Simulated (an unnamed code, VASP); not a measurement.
**One calculation of Pd, two programs**

File INCAR:

```
SYSTEM = Pd
PREC = Accurate
ENCUT = 500
EDIFF = 1E-7
ISMEAR = 0
SIGMA = 0.1
LREAL = .FALSE.
LASPH = .TRUE.
NELM = 120
ALGO = Normal
ISIF = 3
LWAVE = .FALSE.
LCHARG = .FALSE.
GGA = PE
IBRION = 2
NSW = 80
EDIFFG = -0.003
GGA_COMPAT = .FALSE.
NELMIN = 4
```

Contents of KPOINTS:

```
regular mesh
0
G
  56 56 56
  0 0 0
```

Contents of POSCAR:

```
Pd
1.0
    0.0000000000      1.9450000000      1.9450000000
    1.9450000000      0.0000000000      1.9450000000
    1.9450000000      1.9450000000      0.0000000000
Pd
1
Direct
    0.0000000000      0.0000000000      0.0000000000
```

Input for the unnamed code:

```yaml
crystal:
  lattice:
    - [0.0, 1.945, 1.945]
    - [1.945, 0.0, 1.945]
    - [1.945, 1.945, 0.0]
  atoms:
    - { symbol: Pd, position: [0.0, 0.0, 0.0] }
scf:
  occupations: { method: gaussian, width: 0.1 }
output:
  forces: true
  stress: true
  eigenvalues: true
  write_density: true
  write_potential: true
  elf: true
  volumetric_format: npy
kpoints:
  mp_grid: { grid: [56, 56, 56] }
hamiltonian:
  xc: pbe
relax:
  f_tol: 0.003
  max_steps: 60
  cell: { stress_tol: 0.02 }
```

Alike in both runs: task relaxation of cell and atoms; functional PBE; k mesh 56 × 56 × 56; occupations gaussian, width 0.1 eV; no spin polarisation.

|  | VASP | unnamed code |
| --- | --- | --- |
| version | VASP 6.6.1 | unnamed code |
| potentials or method | VASP PAW PBE potentials, release 64 (Pd) | scalar-relativistic, plane waves, PAW |
| plane-wave cutoff (eV) | 500 | 420 |
| valence electrons in the cell | 10 | 18 |

VASP gave:

| Quantity | Value |
| --- | --- |
| gap on the k mesh at the Fermi level, each at its own relaxed structure (eV) | none |
| relaxed volume (Å³/atom) | 15.30 |
| relaxed length of the cell vector where the two differ most in proportion (Å) | 2.787 |

Estimate the unnamed code's values.

gap on the k mesh at the Fermi level, each at its own relaxed structure (eV): none; relaxed volume (Å³/atom): 15.32; relaxed length of the cell vector where the two differ most in proportion (Å): 2.788.

A gap of «none» marks a metal or a gap that the smearing closes. VASP's potentials hold 10 valence electrons a cell and the unnamed code's 18, so a difference there can come from the potentials and not from the codes.

How long it took:

|  | unnamed code | VASP |
| --- | --- | --- |
| wall time | 51 s | not given |
| run on | 8 threads | 1 core |
| processor | Arm Neoverse V1 | virtual AMD Turin |
| launch command | `dft run input.yaml --threads 8 --pin off --max-ram 24576MiB --backend cpu --events-out ev --progress --plain --runs-dir out` | `mpirun -np 1 vasp_std > vasp.out` |

Each run was timed once on a shared host, so it is rough. The unnamed code's time covers its whole relaxation, of 7 steps. The unnamed code was a development build. These times show the scale of the cost.
